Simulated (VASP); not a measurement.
# HfSeS in VASP: notebook

HfSeS is run at these levels: PBE+D3(BJ); tasks: single point.

Program: VASP 6.6.1. These are calculated values, not measurements. Logs are shortened: lines on timing, memory, paths and dates and some standing lists are left out, and cuts for length are marked.

### 1 The cell of the first run

The cell holds a slab with vacuum, 3 atoms: a = 3.505 Å, b = 3.505 Å, c = 32.000 Å, α = 90.00°, β = 90.00°, γ = 120.00°.

### 2 Single point, PBE+D3(BJ)

Input file INCAR:

```
SYSTEM = HfSeS
PREC = Accurate ; ENCUT = 400
EDIFF = 1E-6 ; ISMEAR = 0
SIGMA = 0.02 ; LREAL = .FALSE.
LASPH = .TRUE. ; NELM = 120
ALGO = Normal ; ISIF = 2
LWAVE = .FALSE. ; LCHARG = .TRUE.
LDIPOL = .TRUE. ; IDIPOL = 3
DIPOL = 0.5 0.5 0.500 ; GGA = PE
IVDW = 12 ; LELF = .TRUE.
LVHAR = .TRUE. ; LVACPOTAV = .TRUE.
NBANDS = 18 ; GGA_COMPAT = .FALSE.
NELMDL = -8
```

Input file KPOINTS:

```
Automatic mesh
0
G
  9 9 1
  0 0 0
```

Input file POSCAR:

```
HfSeS
1.0
    3.5050000000      0.0000000000      0.0000000000
   -1.7525000000      3.0354190403      0.0000000000
    0.0000000000      0.0000000000     32.0000000000
Hf S Se
1 1 1
Direct
    0.0000000000      0.0000000000      0.5026027630
    0.3333333333      0.6666666667      0.5521988729
    0.3333333333      0.6666666667      0.4453863729
```

Potentials or basis: VASP PAW PBE potentials, release 64 (Hf_pv, S, Se).

The run is started by

```bash
cat potpaw_PBE.64/Hf_pv/POTCAR potpaw_PBE.64/S/POTCAR potpaw_PBE.64/Se/POTCAR > POTCAR
mpirun -np 1 vasp_std > vasp.out
```

OUTCAR:

```text
SYSTEM = HfSeS
   PREC = Accurate
   ENCUT = 400
   EDIFF = 1E-6
   ISMEAR = 0
   LREAL = .FALSE.
   LASPH = .TRUE.
   NELM = 120
   ISIF = 2
   GGA = PE
   IVDW = 12
   NELMDL = -8
 IVDW          = 12

 ion  position               nearest neighbor table
   1  0.000  0.000  0.503-   2 2.57   2 2.57   2 2.57   3 2.73   3 2.73   3 2.73
   2  0.333  0.667  0.552-   1 2.57   1 2.57   1 2.57
   3  0.333  0.667  0.445-   1 2.73   1 2.73   1 2.73

  LATTYP: Found a hexagonal cell.
 ALAT       =     3.5050000000
 C/A-ratio  =     9.1298145506

  Lattice vectors:

 A1 = (   3.5050000000,   0.0000000000,   0.0000000000)
 A2 = (  -1.7525000000,   3.0354190403,   0.0000000000)
 A3 = (   0.0000000000,   0.0000000000,  32.0000000000)

Analysis of symmetry for initial positions (statically):
=====================================================================
 Subroutine PRICEL returns:
 Original cell was already a primitive cell.

 Routine SETGRP: Setting up the symmetry group for a
 hexagonal supercell.

 Subroutine GETGRP returns: Found  6 space group operations
 (whereof  6 operations were pure point group operations)
 out of a pool of 24 trial point group operations.

The static configuration has the point symmetry C_3v.

Analysis of symmetry for dynamics (positions and initial velocities):
=====================================================================
 Subroutine PRICEL returns:
 Original cell was already a primitive cell.

 Routine SETGRP: Setting up the symmetry group for a
 hexagonal supercell.

 Subroutine GETGRP returns: Found  6 space group operations
 (whereof  6 operations were pure point group operations)
 out of a pool of 24 trial point group operations.

The dynamic configuration has the point symmetry C_3v.

 Subroutine INISYM returns: Found  6 space group operations
 (whereof  6 operations are pure point group operations),
 and found     1 'primitive' translations

----------------------------------------------------------------------------------------

                                     Primitive cell

  volume of cell :     340.4526

  direct lattice vectors                    reciprocal lattice vectors
     3.505000000  0.000000000  0.000000000     0.285306705  0.164721903  0.000000000
    -1.752500000  3.035419040  0.000000000     0.000000000  0.329443806  0.000000000
     0.000000000  0.000000000 32.000000000     0.000000000  0.000000000  0.031250000

  length of vectors
     3.505000000  3.505000000 32.000000000     0.329443806  0.329443806  0.031250000

  position of ions in fractional coordinates (direct lattice)
     0.000000000  0.000000000  0.502602763
     0.333333333  0.666666667  0.552198873
     0.333333333  0.666666667  0.445386373

  ion indices of the primitive-cell ions
   primitive index   ion index
                 1           1
                 2           2
                 3           3

----------------------------------------------------------------------------------------

 KPOINTS: Automatic mesh

Automatic generation of k-mesh.
 Grid dimensions read from file:
 generate k-points for:    9    9    1

 Generating k-lattice:

  Cartesian coordinates                     Fractional coordinates (reciprocal lattice)
     0.031700745  0.018302434  0.000000000     0.111111111  0.000000000  0.000000000
     0.000000000  0.036604867  0.000000000     0.000000000  0.111111111  0.000000000
     0.000000000  0.000000000  0.031250000     0.000000000  0.000000000  1.000000000

  Length of vectors
     0.036604867  0.036604867  0.031250000

  Shift w.r.t. Gamma in fractional coordinates (k-lattice)
     0.000000000  0.000000000  0.000000000

 Subroutine IBZKPT returns following result:
 ===========================================

 Found     12 irreducible k-points:

 Following reciprocal coordinates:
            Coordinates               Weight
  0.000000  0.000000  0.000000      1.000000
  0.111111 -0.000000  0.000000      6.000000
  0.222222 -0.000000  0.000000      6.000000
  0.333333 -0.000000  0.000000      6.000000
  0.444444 -0.000000  0.000000      6.000000
  0.111111  0.111111  0.000000      6.000000
  0.222222  0.111111  0.000000     12.000000
  0.333333  0.111111  0.000000     12.000000
  0.444444  0.111111  0.000000      6.000000
  0.222222  0.222222  0.000000      6.000000
  0.333333  0.222222  0.000000     12.000000
  0.333333  0.333333  0.000000      2.000000
   k-points           NKPTS =     12   k-points in BZ     NKDIM =     12   number of bands    NBANDS=     18
   number of dos      NEDOS =    301   number of ions     NIONS =      3
   total plane-waves  NPLWV = 120960
   dimension x,y,z NGX =    24 NGY =   24 NGZ =  210
   dimension x,y,z NGXF=    48 NGYF=   48 NGZF=  420
   ions per type =               1   1   1
   NGX,Y,Z   is equivalent  to a cutoff of  11.38, 11.38, 10.91 a.u.
   NGXF,Y,Z  is equivalent  to a cutoff of  22.77, 22.77, 21.82 a.u.
 SYSTEM =  HfSeS
   PREC   = accura    normal or accurate (medium, high low for compatibility)
   ISTART =      0    job   : 0-new  1-cont  2-samecut
   ICHARG =      2    charge: 1-file 2-atom 10-const
   ISPIN  =      1    spin polarized calculation?
   LNONCOLLINEAR =      F non collinear calculations
   LSORBIT =      F    spin-orbit coupling
   LASPH  =      T    aspherical Exc in radial PAW
   ENCUT  =  400.0 eV  29.40 Ry    5.42 a.u.   5.72  5.72 52.18*2*pi/ulx,y,z
   NELM   =    120;   NELMIN=  2; NELMDL= -8     # of ELM steps
   EDIFF  = 0.1E-05   stopping-criterion for ELM
   LREAL  =      F    real-space projection
   EDIFFG = 0.1E-04   stopping-criterion for IOM
   NSW    =      0    number of steps for IOM
   IBRION =     -1    ionic relax: 0-MD 1-quasi-New 2-CG
   NFREE  =      0    steps in history (QN), initial steepest desc. (CG)
   ISIF   =      2    stress and relaxation
   ISYM   =      2    0-nonsym 1-usesym 2-fastsym
   POTIM  = 0.5000    time-step for ionic-motion
   TEBEG  =    0.0;   TEEND  =   0.0 temperature during run
   PSTRESS=    0.0 pullay stress
   NELECT =      22.0000    total number of electrons
   NUPDOWN=      -1.0000    fix difference up-down
   EMIN   =  10.00;   EMAX   =-10.00  energy-range for DOS
   EFERMI =   0.00;   METHOD = LEGACY
   ISMEAR =     0;   SIGMA  =   0.02  broadening in eV -4-tet -1-fermi 0-gaus
   EFERMI_NEDOS =   21; number of points for ismear=-14 and -15
   IALGO  =     38    algorithm
   IMIX   =      4    mixing-type and parameters
     AMIX     =   0.40;   BMIX     =  1.00
     AMIX_MAG =   1.60;   BMIX_MAG =  1.00
  volume/ion in A,a.u.               =     113.48       765.83
  Fermi-wavevector in a.u.,A,eV,Ry     =   0.656947  1.241449  5.871989  0.431579
  Thomas-Fermi vector in A             =   1.728299
   LORBIT       =      0    0 simple, 1 ext, 2 COOP (PROOUT), +10 PAW based schemes
   GGA     = PE    functional components
   LHFCALC =     F    Hartree Fock is set to
   AEXX    =    0.0000 exact exchange contribution
   IVDW    =    12    specifies the selected vdW correction
   LEPSILON=     F    determine dielectric tensor
   LRPA    =     F    only Hartree local field effects (RPA)
 non-spin polarized calculation
 Gauss-broadening in eV      SIGMA  =   0.02
  energy-cutoff  :      400.00
  volume of cell :      340.45
 maximum number of plane-waves:      6213
 NGX is ok and might be reduce to    24
   NGX = 11   NGY = 11   NGZ =105

 dipolmoment           0.000000      0.000000     -0.000015 electrons x Angstroem

 number of electron      21.9999999 magnetization

 dipolmoment           0.000000      0.000000      0.001195 electrons x Angstroem

 Free energy of the ion-electron system (eV)
  ---------------------------------------------------
  ext. energy  EPLUGINS =         0.00000000
  ---------------------------------------------------
  free energy    TOTEN  =       -21.24625406 eV

  energy without entropy =      -21.24625406  energy(sigma->0) =      -21.24625406

 E-fermi :  -4.0274     XC(G=0):  -2.3166

 val. band max:       -4.1296273858   @ k =   0.0000   0.0000   0.0000
 cond. band min:      -3.6792465056   @ k =   0.4444  -0.0000   0.0000
 fundamental gap:      0.4503808802
 Fermi energy:        -4.0273657681

 k-point     1 :       0.0000    0.0000    0.0000
  band No.  band energies     occupation
      1     -34.7569      2.00000
      2     -34.7527      2.00000
      3     -34.7527      2.00000
      4     -17.1938      2.00000
      5     -16.1326      2.00000
      6      -8.8316      2.00000
[... 10 lines left out ...]
     17       0.1592      0.00000
     18       1.5593      0.00000

 k-point     2 :       0.1111   -0.0000    0.0000
  band No.  band energies     occupation
      1     -34.7829      2.00000
      2     -34.7596      2.00000
      3     -34.7508      2.00000
      4     -17.0564      2.00000
      5     -16.0777      2.00000
      6      -8.6407      2.00000
[... 10 lines left out ...]
     17       0.8968      0.00000
     18       1.7931      0.00000

 k-point     3 :       0.2222   -0.0000    0.0000
  band No.  band energies     occupation
      1     -34.8581      2.00000
      2     -34.7769      2.00000
      3     -34.7358      2.00000
      4     -16.6902      2.00000
      5     -15.9286      2.00000
      6      -8.1631      2.00000
[... 10 lines left out ...]
     17       1.9143      0.00000
     18       2.3841      0.00000

 k-point     4 :       0.3333   -0.0000    0.0000
  band No.  band energies     occupation
      1     -34.9420      2.00000
      2     -34.7966      2.00000
      3     -34.7187      2.00000
      4     -16.2382      2.00000
      5     -15.7305      2.00000
      6      -8.2658      2.00000
[... 10 lines left out ...]
     17       2.2863      0.00000
     18       3.1400      0.00000

 k-point     5 :       0.4444   -0.0000    0.0000
  band No.  band energies     occupation
      1     -34.9960      2.00000
      2     -34.8093      2.00000
      3     -34.7075      2.00000
      4     -15.9314      2.00000
      5     -15.5618      2.00000
      6      -8.7961      2.00000
[... 10 lines left out ...]
     17       1.5824      0.00000
     18       3.2513      0.00000

 k-point     6 :       0.1111    0.1111    0.0000
  band No.  band energies     occupation
      1     -34.8329      2.00000
      2     -34.7744      2.00000
      3     -34.7404      2.00000
      4     -16.8041      2.00000
      5     -15.9754      2.00000
      6      -8.2929      2.00000
[... 10 lines left out ...]
     17       1.7505      0.00000
     18       2.2019      0.00000

 k-point     7 :       0.2222    0.1111    0.0000
  band No.  band energies     occupation
      1     -34.9062      2.00000
      2     -34.7990      2.00000
      3     -34.7243      2.00000
      4     -16.3910      2.00000
      5     -15.7995      2.00000
      6      -7.8881      2.00000
[... 10 lines left out ...]
     17       2.5392      0.00000
     18       2.9243      0.00000

 k-point     8 :       0.3333    0.1111    0.0000
  band No.  band energies     occupation
      1     -34.9693      2.00000
      2     -34.8209      2.00000
      3     -34.7101      2.00000
      4     -16.0058      2.00000
      5     -15.6059      2.00000
      6      -8.4591      2.00000
[... 10 lines left out ...]
     17       2.3209      0.00000
     18       3.3254      0.00000

 k-point     9 :       0.4444    0.1111    0.0000
  band No.  band energies     occupation
      1     -34.9940      2.00000
      2     -34.8296      2.00000
      3     -34.7045      2.00000
      4     -15.8568      2.00000
      5     -15.5055      2.00000
      6      -8.7185      2.00000
[... 10 lines left out ...]
     17       1.6968      0.00000
     18       3.6770      0.00000

 k-point    10 :       0.2222    0.2222    0.0000
  band No.  band energies     occupation
      1     -34.9467      2.00000
      2     -34.8378      2.00000
      3     -34.7112      2.00000
      4     -16.0374      2.00000
      5     -15.6216      2.00000
      6      -8.1172      2.00000
[... 10 lines left out ...]
     17       2.9757      0.00000
     18       3.3821      0.00000

 k-point    11 :       0.3333    0.2222    0.0000
  band No.  band energies     occupation
      1     -34.9661      2.00000
      2     -34.8700      2.00000
      3     -34.7026      2.00000
      4     -15.8133      2.00000
      5     -15.4668      2.00000
      6      -8.2893      2.00000
[... 10 lines left out ...]
     17       2.4168      0.00000
     18       3.8159      0.00000

 k-point    12 :       0.3333    0.3333    0.0000
  band No.  band energies     occupation
      1     -34.9411      2.00000
      2     -34.9133      2.00000
      3     -34.6996      2.00000
      4     -15.7429      2.00000
      5     -15.4015      2.00000
      6      -7.9888      2.00000
[... 10 lines left out ...]
     17       2.6174      0.00000
     18       3.2269      0.00000

------------------------ aborting loop because EDIFF is reached ----------------------------------------

 Edisp (eV)   -0.76525

 E8    (eV) :    -0.3611

  FORCE on cell =-STRESS in cart. coord.  units (eV):
  Direction    XX          YY          ZZ          XY          YZ          ZX
  --------------------------------------------------------------------------------------
  -------------------------------------------------------------------------------------
  Total       0.68031     0.68031    -3.36424     0.00000    -0.00000     0.00000
  in kB       3.20156     3.20156   -15.83220     0.00000    -0.00000     0.00000
  external pressure =       -3.14 kB  Pullay stress =        0.00 kB

 VOLUME and BASIS-vectors are now :
 -----------------------------------------------------------------------------
  energy-cutoff  :      400.00
  volume of cell :      340.45
      direct lattice vectors                 reciprocal lattice vectors
     3.505000000  0.000000000  0.000000000     0.285306705  0.164721903  0.000000000
    -1.752500000  3.035419040  0.000000000     0.000000000  0.329443806  0.000000000
     0.000000000  0.000000000 32.000000000     0.000000000  0.000000000  0.031250000

 POSITION                                       TOTAL-FORCE (eV/Angst)
 -----------------------------------------------------------------------------------
      0.00000      0.00000     16.08329         0.000000      0.000000     -0.119639
     -0.00000      2.02361     17.67036        -0.000000      0.000000     -0.912511
     -0.00000      2.02361     14.25236         0.000000     -0.000000      1.032150
 -----------------------------------------------------------------------------------
    total drift:                                0.000000     -0.000000     -0.000010

  FREE ENERGIE OF THE ION-ELECTRON SYSTEM (eV)
  ---------------------------------------------------
  free  energy   TOTEN  =       -22.0115081950 eV

  energy  without entropy=      -22.0115081950  energy(sigma->0) =      -22.01150819

 vacuum level on the upper side and lower side of the slab         1.905         1.885
```

It took 2.1 min on 1 thread of Intel Xeon (Emerald Rapids), shared host; peak memory 0.34 GiB.

Results:

```
Free energy                : -22.0115 eV
Largest force              : 1.032 eV/Å
Band gap on the k mesh     : 0.45 eV (least direct gap 0.85 eV)
Dispersion energy per atom : -0.255 eV
```

Forces in eV/Å, atoms in the order of the input:
```
Hf   0.000  0.000 -0.120
S    0.000  0.000 -0.913
Se   0.000  0.000  1.032
```

Levels at points of the mesh, in eV from the valence-band top:
| k point | band 8 | band 9 | band 10 | band 11 | band 12 | band 13 | band 14 | band 15 |
| --- | --- | --- | --- | --- | --- | --- | --- | --- |
| (0.00, 0.00, 0.00) | -1.59 | -1.22 | 0.00 | 0.00 | 1.78 | 3.70 | 3.70 | 3.96 |

Caveat: semilocal functionals underestimate gaps, and a narrow one can read as zero; spin-orbit coupling is left out, which moves the levels of the heavy elements.

### 3 Single point, PBE+D3(BJ)

This run uses another cell than the first one.

Input file INCAR:

```
SYSTEM = HfSeS
ALGO = Normal
DIPOL = 0.5 0.5 0.500
EDIFF = 1E-6
ENCUT = 400
GGA = PE
GGA_COMPAT = .FALSE.
IDIPOL = 3
ISIF = 2
ISMEAR = 0
IVDW = 12
LASPH = .TRUE.
LCHARG = .TRUE.
LDIPOL = .TRUE.
LELF = .TRUE.
LREAL = .FALSE.
LVACPOTAV = .TRUE.
LVHAR = .TRUE.
LWAVE = .FALSE.
NBANDS = 18
NELM = 120
NELMDL = -8
PREC = Accurate
SIGMA = 0.02
```

Input file KPOINTS:

```
k-points
0
G
  9 9 1
  0 0 0
```

Input file POSCAR:

```
HfSeS
1.0
    3.6480000000      0.0000000000      0.0000000000
   -1.8240000000      3.1592606730      0.0000000000
    0.0000000000      0.0000000000     32.0000000000
Hf S Se
1 1 1
Direct
    0.0000000000      0.0000000000      0.5026027630
    0.3333333333      0.6666666667      0.5521988729
    0.3333333333      0.6666666667      0.4453863729
```

Potentials or basis: VASP PAW PBE potentials, release 64 (Hf_pv, S, Se).

The run is started by

```bash
cat potpaw_PBE.64/Hf_pv/POTCAR potpaw_PBE.64/S/POTCAR potpaw_PBE.64/Se/POTCAR > POTCAR
mpirun -np 1 vasp_std > vasp.out
```

It took 1.7 min on 1 thread of Intel Xeon (Emerald Rapids), shared host; peak memory 0.35 GiB.

The run converged. Its results:

```yaml
Free_energy: -21.9257 eV
Largest_force: 1.391 eV/Å
Band_gap_on_the_k_mesh: 0.78 eV (least direct gap 1.14 eV)
Dispersion_energy_per_atom: -0.234 eV
Ionisation_potential_of_the_upper_face: 6.38 eV
```

Forces on the atoms (eV/Å):
```
Hf   0.000  0.000 -0.064
S    0.000  0.000 -1.327
Se   0.000  0.000  1.391
```

Levels at points of the mesh, in eV from the valence-band top:
```
           k point  band 9  band 10  band 11  band 12  band 13  band 14
(0.00, 0.00, 0.00)   -0.73     0.00     0.00     2.15     3.65     3.65
```

Caveat: semilocal functionals underestimate gaps, and a narrow one can read as zero; spin-orbit coupling is left out, which moves the levels of the heavy elements.

### 4 Single point, PBE+D3(BJ)

This run uses another cell than the first one.

Input file INCAR:

```
ALGO = Normal
DIPOL = 0.5 0.5 0.500
EDIFF = 1E-6
ENCUT = 400
GGA = PE
GGA_COMPAT = F
IDIPOL = 3
ISIF = 2
ISMEAR = 0
IVDW = 12
LASPH = T
LCHARG = T
LDIPOL = T
LELF = T
LREAL = F
LVACPOTAV = T
LVHAR = T
LWAVE = F
NBANDS = 18
NELM = 120
NELMDL = -8
PREC = Accurate
SIGMA = 0.02
```

Input file KPOINTS:

```
k-points
0
Gamma
  9 9 1
```

Input file POSCAR:

```
HfSeS
1.0
    3.4340000000      0.0000000000      0.0000000000
   -1.7170000000      2.9739312366      0.0000000000
    0.0000000000      0.0000000000     32.0000000000
Hf S Se
1 1 1
Direct
    0.0000000000      0.0000000000      0.5022259850
    0.3333333333      0.6666666667      0.5469176229
    0.3333333333      0.6666666667      0.4506676229
```

The run is started by

```bash
cat potpaw_PBE.64/Hf_pv/POTCAR potpaw_PBE.64/S/POTCAR potpaw_PBE.64/Se/POTCAR > POTCAR
mpirun -np 1 vasp_std > vasp.out
```

Run time: 2.1 min. Hardware: 1 thread of Intel Xeon 8481C, shared host; peak memory 0.34 GiB.

The run converged. Its results:

```yaml
Free_energy: -21.7347 eV
Largest_force: 2.196 eV/Å
Band_gap_on_the_k_mesh: 0.82 eV (least direct gap 1.22 eV)
Dispersion_energy_per_atom: -0.276 eV
```

Forces on the atoms (eV/Å):
```
Hf   0.000  0.000  0.141
S    0.000  0.000  2.055
Se   0.000  0.000 -2.196
```

Levels at points of the mesh, in eV from the valence-band top:
```
           k point  band 7  band 8  band 9  band 10  band 11  band 12  band 13  band 14  band 15  band 16
(0.00, 0.00, 0.00)   -1.95   -1.95   -0.58    -0.12    -0.12     2.64     4.51     4.51     4.76     4.76
```

Caveat: spin-orbit coupling is left out, which moves the levels of the heavy elements.

### 5 Overview

| cell | gap on the mesh (eV) | largest force (eV/Å) |
| --- | --- | --- |
| a = 3.505, b = 3.505, c = 32.000 Å, angles 90.0, 90.0, 120.0°, 3 atoms, atomic positions A | 0.45 | 1.03 |
| a = 3.648, b = 3.648, c = 32.000 Å, angles 90.0, 90.0, 120.0°, 3 atoms, atomic positions A | 0.78 | 1.39 |
| a = 3.434, b = 3.434, c = 32.000 Å, angles 90.0, 90.0, 120.0°, 3 atoms, atomic positions B | 0.82 | 2.20 |

Alike in all rows: task single point; level PBE+D3(BJ); potentials or basis VASP PAW PBE potentials, release 64 (Hf_pv, S, Se); no spin polarisation; k mesh 9 × 9 × 1; cutoff (eV) 400; smearing gaussian 0.02 eV.

Caveats: spin-orbit coupling is left out, which moves the levels of the heavy elements; semilocal functionals underestimate gaps, and a narrow one can read as zero (at least some runs).

Absolute energies hang on the potentials; compare differences alone.
